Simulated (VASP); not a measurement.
# Pt in VASP: notebook

Runs on Pt. Level: PBE. Tasks: single point.

Everything below comes from runs of VASP 6.6.1. Logs are shortened: lines on timing, memory, paths and dates and some standing lists are left out, and cuts for length are marked.

## 1. The cell of the first run

The structure is tetragonal, space group P4/mmm (No. 123). The conventional cell has a = 2.651 Å, b = 2.651 Å, c = 2.625 Å, α = 90.00°, β = 90.00°, γ = 90.00°. Pt (site symmetry 4/mmm) has 6 Pt at 2.62 to 2.65 Å within 3.5 Å.

This isn't the form of Pt at room conditions, which is fcc.

## 2. Single point, PBE (x and y stretched by +1 %, z held)

The input, INCAR:

```
PREC = Accurate
ENCUT = 500
EDIFF = 1E-6
ISMEAR = -1
SIGMA = 0.08
LREAL = F
LASPH = T
NELM = 120
ALGO = Normal
ISIF = 2
LWAVE = F
LCHARG = F
GGA = PE
NBANDS = 11
GGA_COMPAT = F
```

The input, KPOINTS:

```
regular mesh
0
Gamma
  12 12 12
```

The input, POSCAR:

```
Pt
1.0
    2.6511969000      0.0000000000      0.0000000000
    0.0000000000      2.6511969000      0.0000000000
    0.0000000000      0.0000000000      2.6249474257
Pt
1
Direct
    0.0000000000      0.0000000000      0.0000000000
```

Potentials or basis: VASP PAW PBE potentials, release 64 (Pt).

Started as:

```bash
cat potpaw_PBE.64/Pt/POTCAR > POTCAR
mpirun -np 1 vasp_std > vasp.out
```

OUTCAR:

```text
PREC = Accurate
   ENCUT = 500
   EDIFF = 1E-6
   ISMEAR = -1
   LREAL = F
   LASPH = T
   NELM = 120
   ISIF = 2
   GGA = PE

 ion  position               nearest neighbor table
   1  0.000  0.000  0.000-

  LATTYP: Found a simple tetragonal cell.
 ALAT       =     2.6511969000
 C/A-ratio  =     0.9900990099

  Lattice vectors:

 A1 = (   2.6511969000,   0.0000000000,   0.0000000000)
 A2 = (   0.0000000000,   2.6511969000,   0.0000000000)
 A3 = (   0.0000000000,   0.0000000000,   2.6249474257)

Analysis of symmetry for initial positions (statically):
=====================================================================
 Subroutine PRICEL returns:
 Original cell was already a primitive cell.

 Routine SETGRP: Setting up the symmetry group for a
 simple tetragonal supercell.

 Subroutine GETGRP returns: Found 16 space group operations
 (whereof 16 operations were pure point group operations)
 out of a pool of 16 trial point group operations.

The static configuration has the point symmetry D_4h.

Analysis of symmetry for dynamics (positions and initial velocities):
=====================================================================
 Subroutine PRICEL returns:
 Original cell was already a primitive cell.

 Routine SETGRP: Setting up the symmetry group for a
 simple tetragonal supercell.

 Subroutine GETGRP returns: Found 16 space group operations
 (whereof 16 operations were pure point group operations)
 out of a pool of 16 trial point group operations.

The dynamic configuration has the point symmetry D_4h.

 Subroutine INISYM returns: Found 16 space group operations
 (whereof 16 operations are pure point group operations),
 and found     1 'primitive' translations

----------------------------------------------------------------------------------------

                                     Primitive cell

  volume of cell :      18.4503

  direct lattice vectors                    reciprocal lattice vectors
     2.651196900  0.000000000  0.000000000     0.377188130  0.000000000  0.000000000
     0.000000000  2.651196900  0.000000000     0.000000000  0.377188130  0.000000000
     0.000000000  0.000000000  2.624947426     0.000000000  0.000000000  0.380960011

  length of vectors
     2.651196900  2.651196900  2.624947426     0.377188130  0.377188130  0.380960011

  position of ions in fractional coordinates (direct lattice)
     0.000000000  0.000000000  0.000000000

  ion indices of the primitive-cell ions
   primitive index   ion index
                 1           1

----------------------------------------------------------------------------------------

 KPOINTS: regular mesh

Automatic generation of k-mesh.
 Grid dimensions read from file:
 generate k-points for:   12   12   12

 Generating k-lattice:

  Cartesian coordinates                     Fractional coordinates (reciprocal lattice)
     0.031432344  0.000000000  0.000000000     0.083333333  0.000000000  0.000000000
     0.000000000  0.031432344  0.000000000     0.000000000  0.083333333  0.000000000
     0.000000000  0.000000000  0.031746668     0.000000000  0.000000000  0.083333333

  Length of vectors
     0.031432344  0.031432344  0.031746668

  Shift w.r.t. Gamma in fractional coordinates (k-lattice)
     0.000000000  0.000000000  0.000000000

 Subroutine IBZKPT returns following result:
 ===========================================

 Found    196 irreducible k-points:

 Following reciprocal coordinates:
            Coordinates               Weight
  0.000000  0.000000  0.000000      1.000000
  0.083333  0.000000  0.000000      4.000000
  0.166667  0.000000  0.000000      4.000000
  0.250000  0.000000  0.000000      4.000000
  0.333333  0.000000  0.000000      4.000000
  0.416667  0.000000  0.000000      4.000000
[... 16 lines left out ...]
  0.333333  0.333333  0.000000      4.000000
  0.416667  0.333333  0.000000      8.000000
 [... further k-points ...]
   k-points           NKPTS =    196   k-points in BZ     NKDIM =    196   number of bands    NBANDS=     11
   number of dos      NEDOS =    301   number of ions     NIONS =      1
   total plane-waves  NPLWV =   8000
   dimension x,y,z NGX =    20 NGY =   20 NGZ =   20
   dimension x,y,z NGXF=    40 NGYF=   40 NGZF=   40
   ions per type =               1
   NGX,Y,Z   is equivalent  to a cutoff of  12.54, 12.54, 12.67 a.u.
   NGXF,Y,Z  is equivalent  to a cutoff of  25.08, 25.08, 25.33 a.u.
 SYSTEM =  unknown system
   PREC   = accura    normal or accurate (medium, high low for compatibility)
   ISTART =      0    job   : 0-new  1-cont  2-samecut
   ICHARG =      2    charge: 1-file 2-atom 10-const
   ISPIN  =      1    spin polarized calculation?
   LNONCOLLINEAR =      F non collinear calculations
   LSORBIT =      F    spin-orbit coupling
   LASPH  =      T    aspherical Exc in radial PAW
   ENCUT  =  500.0 eV  36.75 Ry    6.06 a.u.   4.83  4.83  4.79*2*pi/ulx,y,z
   NELM   =    120;   NELMIN=  2; NELMDL= -5     # of ELM steps
   EDIFF  = 0.1E-05   stopping-criterion for ELM
   LREAL  =      F    real-space projection
   EDIFFG = 0.1E-04   stopping-criterion for IOM
   NSW    =      0    number of steps for IOM
   IBRION =     -1    ionic relax: 0-MD 1-quasi-New 2-CG
   NFREE  =      0    steps in history (QN), initial steepest desc. (CG)
   ISIF   =      2    stress and relaxation
   ISYM   =      2    0-nonsym 1-usesym 2-fastsym
   POTIM  = 0.5000    time-step for ionic-motion
   TEBEG  =    0.0;   TEEND  =   0.0 temperature during run
   PSTRESS=    0.0 pullay stress
   NELECT =      10.0000    total number of electrons
   NUPDOWN=      -1.0000    fix difference up-down
   EMIN   =  10.00;   EMAX   =-10.00  energy-range for DOS
   EFERMI =   0.00;   METHOD = LEGACY
   ISMEAR =    -1;   SIGMA  =   0.08  broadening in eV -4-tet -1-fermi 0-gaus
   EFERMI_NEDOS =   21; number of points for ismear=-14 and -15
   IALGO  =     38    algorithm
   IMIX   =      4    mixing-type and parameters
     AMIX     =   0.40;   BMIX     =  1.00
     AMIX_MAG =   1.60;   BMIX_MAG =  1.00
  volume/ion in A,a.u.               =      18.45       124.51
  Fermi-wavevector in a.u.,A,eV,Ry     =   1.334771  2.522351 24.240311  1.781613
  Thomas-Fermi vector in A             =   2.463526
   LORBIT       =      0    0 simple, 1 ext, 2 COOP (PROOUT), +10 PAW based schemes
   GGA     = PE    functional components
   LHFCALC =     F    Hartree Fock is set to
   AEXX    =    0.0000 exact exchange contribution
   IVDW    =     0    specifies the selected vdW correction
   LEPSILON=     F    determine dielectric tensor
   LRPA    =     F    only Hartree local field effects (RPA)
 non-spin polarized calculation
  energy-cutoff  :      500.00
  volume of cell :       18.45
 maximum number of plane-waves:       482
 NGX is ok and might be reduce to    20
   NGX =  9   NGY =  9   NGZ =  9

 number of electron      10.0000001 magnetization

 Free energy of the ion-electron system (eV)
  ---------------------------------------------------
  ext. energy  EPLUGINS =         0.00000000
  ---------------------------------------------------
  free energy    TOTEN  =        -5.65951694 eV

  energy without entropy =       -5.63061503  energy(sigma->0) =       -5.64506599

 E-fermi :   7.8173     XC(G=0): -12.1523

 val. band max:        7.8149799284   @ k =   0.4167   0.1667   0.0000
 cond. band min:       7.8257383312   @ k =   0.0833   0.0833   0.0833
 fundamental gap:      0.0107584027
 Fermi energy:         7.8172955438

 k-point     1 :       0.0000    0.0000    0.0000
  band No.  band energies     occupation
      1      -0.3176      2.00000
      2       2.3861      2.00000
      3       2.4598      2.00000
      4       8.0928      0.06191
      5       8.1503      0.03064
      6       8.1503      0.03064
      7      22.7870      0.00000
      8      22.7870      0.00000
      9      23.1984      0.00000
     10      28.4958      0.00000
     11      31.1183      0.00000

 k-point     2 :       0.0833    0.0000    0.0000
  band No.  band energies     occupation
      1      -0.1303      2.00000
      2       2.4329      2.00000
      3       2.6137      2.00000
      4       7.9292      0.39620
      5       7.9905      0.20596
      6       8.1630      0.02623
      7      21.5163      0.00000
      8      23.1210      0.00000
      9      23.5302      0.00000
     10      29.2532      0.00000
     11      30.1785      0.00000

 k-point     3 :       0.1667    0.0000    0.0000
  band No.  band energies     occupation
      1       0.3697      2.00000
      2       2.5314      2.00000
      3       3.1333      2.00000
      4       7.5088      1.95856
      5       7.5789      1.90329
      6       8.1976      0.01709
      7      19.1789      0.00000
      8      24.0334      0.00000
      9      24.4383      0.00000
     10      28.3645      0.00000
     11      29.7350      0.00000

 k-point     4 :       0.2500    0.0000    0.0000
  band No.  band energies     occupation
      1       1.0156      2.00000
      2       2.6650      2.00000
      3       4.0585      2.00000
      4       6.9868      1.99994
      5       7.0663      1.99983
      6       8.2453      0.00945
      7      16.8060      0.00000
      8      25.3133      0.00000
      9      25.7156      0.00000
     10      26.7380      0.00000
     11      29.5210      0.00000

 k-point     5 :       0.3333    0.0000    0.0000
  band No.  band energies     occupation
      1       1.6179      2.00000
      2       2.8027      2.00000
      3       5.3483      2.00000
      4       6.5123      2.00000
      5       6.5992      2.00000
      6       8.2935      0.00519
      7      14.6496      0.00000
      8      25.4725      0.00000
      9      26.7100      0.00000
     10      27.1141      0.00000
     11      28.7365      0.00000
[... 211 lines left out ...]
 k-point    21 :       0.4167    0.2500    0.0000
  band No.  band energies     occupation
      1       2.7826      2.00000
      2       3.6456      2.00000
      3       5.1987      2.00000
      4       6.4524      2.00000
      5       7.3451      1.99455
      6       8.7860      0.00001
      7      13.8023      0.00000
      8      21.3815      0.00000
      9      24.6329      0.00000
     10      27.8242      0.00000
     11      31.3936      0.00000

 k-point    22 :       0.5000    0.2500    0.0000
  band No.  band energies     occupation
      1       2.8899      2.00000
      2       3.5740      2.00000
      3       5.1964      2.00000
      4       6.3447      2.00000
      5       7.3639      1.99311
      6      10.3063      0.00000
      7      12.1730      0.00000
      8      22.4536      0.00000
      9      23.5084      0.00000
     10      27.2145      0.00000
     11      32.7650      0.00000

 k-point    23 :       0.3333    0.3333    0.0000
  band No.  band energies     occupation
      1       2.7673      2.00000
      2       3.4047      2.00000
      3       6.3971      2.00000
      4       6.7914      1.99999
      5       6.9017      1.99998
      6       7.5789      1.90331
      7      15.9774      0.00000
      8      18.8424      0.00000
      9      24.7400      0.00000
     10      29.4262      0.00000
     11      31.1715      0.00000

 k-point    24 :       0.4167    0.3333    0.0000
  band No.  band energies     occupation
      1       2.9086      2.00000
      2       3.1306      2.00000
      3       6.5405      2.00000
      4       6.8569      1.99999
      5       6.9112      1.99998
      6       9.3856      0.00000
      7      14.1414      0.00000
      8      19.3869      0.00000
      9      23.2448      0.00000
     10      28.5360      0.00000
     11      31.2730      0.00000

 [... further k-points ...]

------------------------ aborting loop because EDIFF is reached ----------------------------------------

  FORCE on cell =-STRESS in cart. coord.  units (eV):
  Direction    XX          YY          ZZ          XY          YZ          ZX
  --------------------------------------------------------------------------------------
  -------------------------------------------------------------------------------------
  Total       -0.5785890     -0.5785890     -0.1871590      0.0000000      0.0000000     -0.0000000
  in kB      -50.2430674    -50.2430674    -16.2523731      0.0000000      0.0000000     -0.0000000
  external PRESSURE =     -38.9128359 kB  Pullay stress =       0.0000000 kB

 VOLUME and BASIS-vectors are now :
 -----------------------------------------------------------------------------
  energy-cutoff  :      500.00
  volume of cell :       18.45
      direct lattice vectors                 reciprocal lattice vectors
     2.651196900  0.000000000  0.000000000     0.377188130  0.000000000  0.000000000
     0.000000000  2.651196900  0.000000000     0.000000000  0.377188130  0.000000000
     0.000000000  0.000000000  2.624947426     0.000000000  0.000000000  0.380960011

 POSITION                                       TOTAL-FORCE (eV/Angst)
 -----------------------------------------------------------------------------------
      0.00000      0.00000      0.00000         0.000000      0.000000      0.000000
 -----------------------------------------------------------------------------------
    total drift:                                0.000000      0.000000      0.000000

  FREE ENERGIE OF THE ION-ELECTRON SYSTEM (eV)
  ---------------------------------------------------
  free  energy   TOTEN  =        -5.6595169379 eV

  energy  without entropy=       -5.6306150335  energy(sigma->0) =       -5.64506599
```

Run time: 22 s. Hardware: 1 thread of Intel Xeon (Emerald Rapids), shared host; peak memory 0.15 GiB.

What came out:

| Item | Value |
| --- | --- |
| Free energy | -5.6595 eV |
| Pressure | -3.9 GPa |
| Band gap on the k mesh | zero (bands 5 and 6 overlap by 2.95 eV) |

Levels at points of the mesh, in eV from the Fermi level:
| k point | band 2 | band 3 | band 4 | band 5 | band 6 | band 7 | band 8 | band 9 |
| --- | --- | --- | --- | --- | --- | --- | --- | --- |
| (0.00, 0.00, 0.00) | -5.43 | -5.36 | 0.28 | 0.33 | 0.33 | 14.97 | 14.97 | 15.38 |
| (0.50, 0.00, 0.00) | -4.87 | -1.74 | -1.65 | -0.36 | 0.52 | 4.24 | 16.58 | 19.46 |
| (0.50, 0.50, 0.00) | -4.53 | -1.29 | -1.29 | 1.81 | 4.45 | 4.45 | 9.10 | 13.23 |
| (0.00, 0.00, 0.50) | -4.78 | -1.81 | -1.81 | -0.28 | 0.49 | 4.52 | 16.46 | 19.41 |
| (0.50, 0.00, 0.50) | -4.36 | -1.44 | -1.35 | 1.90 | 4.54 | 4.59 | 9.32 | 13.30 |
| (0.50, 0.50, 0.50) | -4.61 | -4.50 | 1.95 | 2.06 | 9.89 | 9.91 | 9.91 | 10.12 |

Caveat: the cell differs from its parent crystal (x and y stretched by +1 %, z held); the cell stands under tension; spin-orbit coupling is left out, which moves the levels of the heavy elements.

## 3. Single point, PBE (equal xy, yz and zx shear strains of +3 %)

The input, INCAR:

```
  PREC = Accurate
  ENCUT = 500
  EDIFF = 1E-6
  ISMEAR = -1
  SIGMA = 0.08
  LREAL = F
  LASPH = T
  NELM = 120
  ALGO = Normal
  ISIF = 2
  LWAVE = F
  LCHARG = F
  GGA = PE
  NBANDS = 11
  GGA_COMPAT = F
```

KPOINTS is that of step 2.

The input, POSCAR:

```
Pt
1.0
    2.6249474257      0.0393742114      0.0393742114
    0.0393742114      2.6249474257      0.0393742114
    0.0393742114      0.0393742114      2.6249474257
Pt
1
Direct
    0.0000000000      0.0000000000      0.0000000000
```

Potentials or basis: VASP PAW PBE potentials, release 64 (Pt).

Started as:

```bash
cat potpaw_PBE.64/Pt/POTCAR > POTCAR
mpirun -np 1 vasp_std > vasp.out
```

OUTCAR:

```text
PREC = Accurate
   ENCUT = 500
   EDIFF = 1E-6
   ISMEAR = -1
   LREAL = F
   LASPH = T
   NELM = 120
   ISIF = 2
   GGA = PE

 ion  position               nearest neighbor table
   1  0.000  0.000  0.000-

  LATTYP: Found a trigonal (rhomboedric) cell.
 ALAT       =     2.6255379724
 COS(alpha) =     0.0302114049

  Lattice vectors:

 A1 = (   2.6249474257,   0.0393742114,   0.0393742114)
 A2 = (   0.0393742114,   2.6249474257,   0.0393742114)
[... 514 lines left out ...]
     11      30.3868      0.00000

 [... further k-points ...]

------------------------ aborting loop because EDIFF is reached ----------------------------------------

  FORCE on cell =-STRESS in cart. coord.  units (eV):
  Direction    XX          YY          ZZ          XY          YZ          ZX
  --------------------------------------------------------------------------------------
  -------------------------------------------------------------------------------------
  Total       -0.0527182     -0.0527182     -0.0527182     -0.0203441     -0.0203441     -0.0203441
  in kB       -4.6730428     -4.6730428     -4.6730428     -1.8033360     -1.8033360     -1.8033360
  external PRESSURE =      -4.6730428 kB  Pullay stress =       0.0000000 kB

 VOLUME and BASIS-vectors are now :
 -----------------------------------------------------------------------------
  energy-cutoff  :      500.00
  volume of cell :       18.07
      direct lattice vectors                 reciprocal lattice vectors
     2.624947426  0.039374211  0.039374211     0.381128984 -0.005632448 -0.005632448
     0.039374211  2.624947426  0.039374211    -0.005632448  0.381128984 -0.005632448
     0.039374211  0.039374211  2.624947426    -0.005632448 -0.005632448  0.381128984

 POSITION                                       TOTAL-FORCE (eV/Angst)
 -----------------------------------------------------------------------------------
      0.00000      0.00000      0.00000         0.000000      0.000000     -0.000000
 -----------------------------------------------------------------------------------
    total drift:                                0.000000      0.000000      0.000000

  FREE ENERGIE OF THE ION-ELECTRON SYSTEM (eV)
  ---------------------------------------------------
  free  energy   TOTEN  =        -5.6648088917 eV

  energy  without entropy=       -5.6367729910  energy(sigma->0) =       -5.65079094
```

OSZICAR:

```text
N       E                     dE             d eps       ncg     rms          rms(c)
DAV:   1     0.382704559247E+02    0.38270E+02   -0.51137E+03  4238   0.799E+02
DAV:   2    -0.538215764961E+01   -0.43653E+02   -0.41688E+02  4713   0.167E+02
DAV:   3    -0.600764125046E+01   -0.62548E+00   -0.62232E+00  4897   0.190E+01
DAV:   4    -0.601066853192E+01   -0.30273E-02   -0.30270E-02  4743   0.154E+00
DAV:   5    -0.601070074918E+01   -0.32217E-04   -0.32216E-04  4905   0.153E-01    0.883E+00
DAV:   6    -0.568745998551E+01    0.32324E+00   -0.88164E-01  4431   0.714E+00    0.468E+00
DAV:   7    -0.566745254292E+01    0.20007E-01   -0.62900E-02  4843   0.191E+00    0.223E+00
DAV:   8    -0.566491102969E+01    0.25415E-02   -0.34108E-03  4689   0.502E-01    0.338E-01
DAV:   9    -0.566480535019E+01    0.10568E-03   -0.79852E-05  4764   0.783E-02    0.289E-02
DAV:  10    -0.566480910243E+01   -0.37522E-05   -0.25109E-06  4942   0.139E-02    0.516E-03
DAV:  11    -0.566480889168E+01    0.21074E-06   -0.54344E-08  2589   0.190E-03
   1 F= -.56648089E+01 E0= -.56507909E+01  d E =-.280359E-01
```

Run time: 18 s. Hardware: 1 thread of Intel Xeon 8481C, shared host; peak memory 0.15 GiB.

Results:

- Free energy: -5.6648 eV
- Pressure: -0.5 GPa
- Band gap on the k mesh: zero (bands 5 and 6 overlap by 3.13 eV)

Caveat: the cell differs from its parent crystal (equal xy, yz and zx shear strains of +3 %); spin-orbit coupling is left out, which moves the levels of the heavy elements.
